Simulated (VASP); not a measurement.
# Si3Ge (P-4m2) in VASP: single point with r2SCAN

Aim: the single point of Si3Ge with r2SCAN.

All numbers are computed with VASP 6.6.1; they aren't measurements. Logs are shortened: lines on timing, memory, paths and dates and some standing lists are left out, and cuts for length are marked.

## (1) The cell of the first run

It takes space group P-4m2 (No. 115, tetragonal). The conventional cell has a = 3.888 Å, b = 3.888 Å, c = 5.484 Å, α = 90.00°, β = 90.00°, γ = 90.00°. Si (site symmetry 2mm) has 2 Si at 2.36 Å and 2 Ge at 2.39 Å within 3.1 Å. Within 3.1 Å of Si (site symmetry -4m2) lie 4 Si at 2.36 Å. Ge (site symmetry -4m2) has 4 Si at 2.39 Å within 3.2 Å.

## (2) Single point, r2SCAN

POSCAR reads:

```
Si3Ge
1.0
    3.8880966177      0.0000000000      0.0000000000
    0.0000000000      3.8880966177      0.0000000000
    0.0000000000      0.0000000000      5.4836775972
Si Ge
3 1
Direct
    0.5000000000      0.0000000000      0.7548774920
    0.5000000000      0.5000000000      0.0000000000
    0.0000000000      0.5000000000      0.2451225080
    0.0000000000      0.0000000000      0.5000000000
```

INCAR.step1 reads:

```
ALGO = Normal
EDIFF = 1E-5
ENCUT = 550
GGA = PE
GGA_COMPAT = False
ISMEAR = 0
LASPH = True
LCHARG = False
LREAL = False
LWAVE = True
NBANDS = 21
NELM = 120
PREC = Accurate
SIGMA = 0.01
```

INCAR.step2 reads:

```
ALGO = Normal
EDIFF = 1E-6
ENCUT = 550
GGA_COMPAT = False
ISIF = 2
ISMEAR = 0
ISTART = 1
LASPH = True
LCHARG = True
LELF = True
LMIXTAU = True
LREAL = False
LVHAR = True
LWAVE = False
METAGGA = R2SCAN
NBANDS = 21
NELM = 120
PREC = Accurate
SIGMA = 0.01
```

KPOINTS reads:

```
k-points
0
Gamma
  6 6 4
```

Potentials or basis: VASP PAW PBE potentials, release 64 (Si, Ge_d).

Command:

```console
cat potpaw_PBE.64/Si/POTCAR potpaw_PBE.64/Ge_d/POTCAR > POTCAR
cp INCAR.step1 INCAR
mpirun -np 1 vasp_std > vasp.out
cp INCAR.step2 INCAR
mpirun -np 1 vasp_std > vasp.out
```

OUTCAR:

```text
EDIFF = 1E-6
   ENCUT = 550
   ISIF = 2
   ISMEAR = 0
   ISTART = 1
   LASPH = True
   LREAL = False
   METAGGA = R2SCAN
   NELM = 120
   PREC = Accurate

 ion  position               nearest neighbor table
   1  0.500  0.000  0.755-   2 2.36   2 2.36   4 2.39   4 2.39
   2  0.500  0.500  0.000-   1 2.36   3 2.36   1 2.36   3 2.36
   3  0.000  0.500  0.245-   2 2.36   2 2.36   4 2.39   4 2.39
   4  0.000  0.000  0.500-   1 2.39   3 2.39   3 2.39   1 2.39

  LATTYP: Found a simple tetragonal cell.
 ALAT       =     3.8880966177
 C/A-ratio  =     1.4103758565

  Lattice vectors:

 A1 = (   3.8880966177,   0.0000000000,   0.0000000000)
 A2 = (   0.0000000000,   3.8880966177,   0.0000000000)
 A3 = (   0.0000000000,   0.0000000000,   5.4836775972)

Analysis of symmetry for initial positions (statically):
=====================================================================
 Subroutine PRICEL returns:
 Original cell was already a primitive cell.

 Routine SETGRP: Setting up the symmetry group for a
 simple tetragonal supercell.

 Subroutine GETGRP returns: Found  8 space group operations
 (whereof  8 operations were pure point group operations)
 out of a pool of 16 trial point group operations.

The static configuration has the point symmetry D_2d.

Analysis of symmetry for dynamics (positions and initial velocities):
=====================================================================
 Subroutine PRICEL returns:
 Original cell was already a primitive cell.

 Routine SETGRP: Setting up the symmetry group for a
 simple tetragonal supercell.

 Subroutine GETGRP returns: Found  8 space group operations
 (whereof  8 operations were pure point group operations)
 out of a pool of 16 trial point group operations.

The dynamic configuration has the point symmetry D_2d.

 Subroutine INISYM returns: Found  8 space group operations
 (whereof  8 operations are pure point group operations),
 and found     1 'primitive' translations

----------------------------------------------------------------------------------------

                                     Primitive cell

  volume of cell :      82.8984

  direct lattice vectors                    reciprocal lattice vectors
[... 88 lines left out ...]
   LASPH  =      T    aspherical Exc in radial PAW
   ENCUT  =  550.0 eV  40.42 Ry    6.36 a.u.   7.43  7.43 10.49*2*pi/ulx,y,z
   NELM   =    120;   NELMIN=  2; NELMDL=  0     # of ELM steps
   EDIFF  = 0.1E-05   stopping-criterion for ELM
   LREAL  =      F    real-space projection
   EDIFFG = 0.1E-04   stopping-criterion for IOM
   NSW    =      0    number of steps for IOM
   IBRION =     -1    ionic relax: 0-MD 1-quasi-New 2-CG
   NFREE  =      0    steps in history (QN), initial steepest desc. (CG)
   ISIF   =      2    stress and relaxation
   ISYM   =      2    0-nonsym 1-usesym 2-fastsym
   POTIM  = 0.5000    time-step for ionic-motion
   TEBEG  =    0.0;   TEEND  =   0.0 temperature during run
   PSTRESS=    0.0 pullay stress
   NELECT =      26.0000    total number of electrons
   NUPDOWN=      -1.0000    fix difference up-down
   EMIN   =  10.00;   EMAX   =-10.00  energy-range for DOS
   EFERMI =   0.00;   METHOD = LEGACY
   ISMEAR =     0;   SIGMA  =   0.01  broadening in eV -4-tet -1-fermi 0-gaus
   EFERMI_NEDOS =   21; number of points for ismear=-14 and -15
   IALGO  =     38    algorithm
   IMIX   =      4    mixing-type and parameters
     AMIX     =   0.40;   BMIX     =  1.00
     AMIX_MAG =   1.60;   BMIX_MAG =  1.00
  volume/ion in A,a.u.               =      20.72       139.86
  Fermi-wavevector in a.u.,A,eV,Ry     =   1.112288  2.101920 16.832920  1.237185
  Thomas-Fermi vector in A             =   2.248861
   LORBIT       =      0    0 simple, 1 ext, 2 COOP (PROOUT), +10 PAW based schemes
   METAGGA = R2SCAN    functional components
   LHFCALC =     F    Hartree Fock is set to
   AEXX    =    0.0000 exact exchange contribution
   IVDW    =     0    specifies the selected vdW correction
   LEPSILON=     F    determine dielectric tensor
   LRPA    =     F    only Hartree local field effects (RPA)
 non-spin polarized calculation
 Gauss-broadening in eV      SIGMA  =   0.01
  energy-cutoff  :      550.00
  volume of cell :       82.90
 maximum number of plane-waves:      2477
 NGX is ok and might be reduce to    30
   NGX = 15   NGY = 15   NGZ = 21

 number of electron      26.0000021 magnetization

 Free energy of the ion-electron system (eV)
  ---------------------------------------------------
  ext. energy  EPLUGINS =         0.00000000
  ---------------------------------------------------
  free energy    TOTEN  =       -40.14562706 eV

  energy without entropy =      -40.14562706  energy(sigma->0) =      -40.14562706

 E-fermi :   5.5697     XC(G=0): -10.1114

 val. band max:        5.4600612223   @ k =   0.0000   0.0000   0.0000
 cond. band min:       6.0361872509   @ k =   0.5000   0.5000   0.0000
 fundamental gap:      0.5761260285
 Fermi energy:         5.5697131591

 k-point     1 :       0.0000    0.0000    0.0000
  band No.  band energies     occupation
      1     -19.4139      2.00000
      2     -19.4040      2.00000
      3     -19.4040      2.00000
      4     -19.3787      2.00000
      5     -19.3721      2.00000
      6      -7.2696      2.00000
[... 565 lines left out ...]
     20      13.4971      0.00000
     21      13.7101      0.00000

 [... further k-points ...]

------------------------ aborting loop because EDIFF is reached ----------------------------------------

  FORCE on cell =-STRESS in cart. coord.  units (eV):
  Direction    XX          YY          ZZ          XY          YZ          ZX
  --------------------------------------------------------------------------------------
  -------------------------------------------------------------------------------------
  Total       -0.0624851     -0.0624851     -0.0585925      0.0000000      0.0000000      0.0000000
  in kB       -1.2076494     -1.2076494     -1.1324182      0.0000000      0.0000000      0.0000000
  external PRESSURE =      -1.1825723 kB  Pullay stress =       0.0000000 kB

 VOLUME and BASIS-vectors are now :
 -----------------------------------------------------------------------------
  energy-cutoff  :      550.00
  volume of cell :       82.90
      direct lattice vectors                 reciprocal lattice vectors
     3.888096618  0.000000000  0.000000000     0.257195255  0.000000000  0.000000000
     0.000000000  3.888096618  0.000000000     0.000000000  0.257195255  0.000000000
     0.000000000  0.000000000  5.483677597     0.000000000  0.000000000  0.182359371

 POSITION                                       TOTAL-FORCE (eV/Angst)
 -----------------------------------------------------------------------------------
      1.94405      0.00000      4.13950         0.000000      0.000000      0.020211
      1.94405      1.94405      0.00000         0.000000     -0.000000      0.000000
      0.00000      1.94405      1.34417         0.000000      0.000000     -0.020211
      0.00000      0.00000      2.74184        -0.000000      0.000000      0.000000
 -----------------------------------------------------------------------------------
    total drift:                                0.000000      0.000000      0.000000

  FREE ENERGIE OF THE ION-ELECTRON SYSTEM (eV)
  ---------------------------------------------------
  free  energy   TOTEN  =       -40.1456270623 eV

  energy  without entropy=      -40.1456270623  energy(sigma->0) =      -40.14562706
```

OSZICAR.step1:

```text
N       E                     dE             d eps       ncg     rms          rms(c)
DAV:   1     0.164473358749E+03    0.16447E+03   -0.12468E+04  1482   0.202E+03
DAV:   2     0.212793464826E+01   -0.16235E+03   -0.15518E+03  1339   0.539E+02
DAV:   3    -0.201417043686E+02   -0.22270E+02   -0.22004E+02  1537   0.107E+02
DAV:   4    -0.209940192690E+02   -0.85231E+00   -0.85177E+00  1518   0.222E+01
DAV:   5    -0.210143650426E+02   -0.20346E-01   -0.20344E-01  1638   0.391E+00    0.629E+00
DAV:   6    -0.208023636444E+02    0.21200E+00   -0.11096E-01  1465   0.196E+00    0.380E+00
DAV:   7    -0.207049502587E+02    0.97413E-01   -0.21181E-01  1390   0.239E+00    0.246E-01
DAV:   8    -0.207070745910E+02   -0.21243E-02   -0.15921E-02  1501   0.104E+00    0.144E-01
DAV:   9    -0.207078961425E+02   -0.82155E-03   -0.16333E-03  1474   0.278E-01    0.820E-02
DAV:  10    -0.207079524354E+02   -0.56293E-04   -0.91865E-05  1562   0.660E-02    0.453E-02
DAV:  11    -0.207080076498E+02   -0.55214E-04   -0.95575E-05  1390   0.570E-02    0.159E-02
DAV:  12    -0.207080073883E+02    0.26150E-06   -0.23230E-06   890   0.165E-02
   1 F= -.20708007E+02 E0= -.20708007E+02  d E =-.431213E-25
```

Run time: 3.4 min. Hardware: 1 thread of Intel Xeon 8481C, shared host; peak memory 0.22 GiB.

Results:

```
Free energy            : -40.1456 eV
Pressure               : -0.1 GPa
Largest force          : 0.020 eV/Å
Band gap on the k mesh : 0.58 eV (least direct gap 0.85 eV)
```

Forces in eV/Å, atoms in the order of the input:
```
Si   0.000  0.000  0.020
Si   0.000  0.000  0.000
Si   0.000  0.000 -0.020
Ge   0.000  0.000  0.000
```

Caveat: the PAW data sets were made with another functional, which shifts forces and pressure a little. A k mesh can miss the band edges.
